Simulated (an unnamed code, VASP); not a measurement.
Given: the input of a run of the unnamed code on KI.

Contents of input.yaml:

```yaml
crystal:
  lattice:
    - [0.0, 3.532775, 3.532775]
    - [3.532775, 0.0, 3.532775]
    - [3.532775, 3.532775, 0.0]
  atoms:
    - { symbol: I, position: [0.5, 0.5, 0.5] }
    - { symbol: K, position: [0.0, 0.0, 0.0] }
hamiltonian:
  xc:
    exchange: pbe
    correlation: pbe
    exx: { coeff: 0.35, omega: 0.2078699 }
  pseudopotentials: { kind: paw }
kpoints:
  mp_grid: { grid: [4, 4, 4] }
scf:
  occupations: { method: fermi_dirac, width: 0.05 }
output:
  forces: true
  stress: true
  eigenvalues: true
```

Potentials or basis: unnamed-code PAW.

Run with:

```console
$ dft run input.yaml --threads 1 --pin off --max-ram 3584MiB --backend cpu --events-out ev --progress --plain --runs-dir out
```

Question: Set up the same calculation for VASP 6.6.1. Potentials there: VASP PAW PBE potentials, release 64 (I, K_sv).

Answer: As run (the cutoff follows the program's own potentials):

The input POSCAR:

```
KI
1.0
    0.0000000000      3.5327750000      3.5327750000
    3.5327750000      0.0000000000      3.5327750000
    3.5327750000      3.5327750000      0.0000000000
I K
1 1
Direct
    0.5000000000      0.5000000000      0.5000000000
    0.0000000000      0.0000000000      0.0000000000
```

The input INCAR.step1:

```
SYSTEM = KI
PREC     = Accurate       ! precision mode
ENCUT    = 520            ! plane-wave cutoff, eV
EDIFF    = 1E-5           ! SCF threshold, eV
ISMEAR   = -1             ! smearing method
SIGMA    = 0.05           ! smearing width, eV
LREAL    = .FALSE.        ! projectors in reciprocal space
LASPH    = .TRUE.         ! aspherical terms in the spheres
NELM     = 60             ! most SCF steps
ALGO     = Normal         ! electronic algorithm
ISIF     = 2              ! what is computed and relaxed
LWAVE    = .TRUE.         ! write WAVECAR
NBANDS   = 15             ! bands
GGA      = PE             ! functional
```

INCAR.step2

```
SYSTEM = KI
PREC     = Accurate       ! precision mode
ENCUT    = 520            ! plane-wave cutoff, eV
EDIFF    = 1E-6           ! SCF threshold, eV
ISMEAR   = -1             ! smearing method
SIGMA    = 0.05           ! smearing width, eV
LREAL    = .FALSE.        ! projectors in reciprocal space
LASPH    = .TRUE.         ! aspherical terms in the spheres
NELM     = 60             ! most SCF steps
ALGO     = Normal         ! electronic algorithm
ISIF     = 2              ! what is computed and relaxed
LWAVE    = .FALSE.        ! write WAVECAR
LCHARG   = .TRUE.         ! write CHGCAR
GGA      = PE             ! functional
LHFCALC  = .TRUE.         ! exact exchange
AEXX     = 0.35           ! exact-exchange fraction
HFSCREEN = 0.2078699      ! screening, 1/A
PRECFOCK = Normal       
LELF     = .TRUE.         ! ELF
LVHAR    = .TRUE.       
NBANDS   = 15             ! bands
ISTART   = 1
```

Contents of KPOINTS:

```
Automatic mesh
0
G
  4 4 4
  0 0 0
```

Potentials or basis: VASP PAW PBE potentials, release 64 (I, K_sv).

The run is started by

```bash
$ cat potpaw_PBE.64/I/POTCAR potpaw_PBE.64/K_sv/POTCAR > POTCAR
$ cp INCAR.step1 INCAR
$ mpirun -np 1 vasp_std > vasp.out
$ cp INCAR.step2 INCAR
$ mpirun -np 1 vasp_std > vasp.out
```

Both were run:

|  | VASP | unnamed code | unnamed code less VASP |
| --- | --- | --- | --- |
| gap on the k mesh at the Fermi level (eV) | 5.36 | 5.38 | +0.013 |
| least direct gap on the mesh (eV) | 5.36 | 5.38 | +0.013 |
| pressure (GPa) | 0.3 | 0.3 | 0.00 |

VASP's potentials were made for PBE, not for PBE-based screened hybrid. VASP's potentials hold 16 valence electrons a cell and the unnamed code's 26, so a difference there can come from the potentials and not from the codes.

Neither program's run includes spin-orbit coupling.

Cost of the runs:

|  | unnamed code | VASP |
| --- | --- | --- |
| wall time | 38 s | not given |
| run on | 1 thread | 1 core |
| processor | Intel Xeon at 2.3 GHz | Intel Xeon Platinum 8259CL (Skylake/Cascade Lake) |
| launch command | `dft run input.yaml --threads 1 --pin off --max-ram 3584MiB --backend cpu --events-out ev --progress --plain --runs-dir out` | `mpirun -np 1 vasp_std > vasp.out` |

Each run was timed once on a host shared with other jobs, which can slow it. A time includes anything else that the run computed. The unnamed code was a development build.
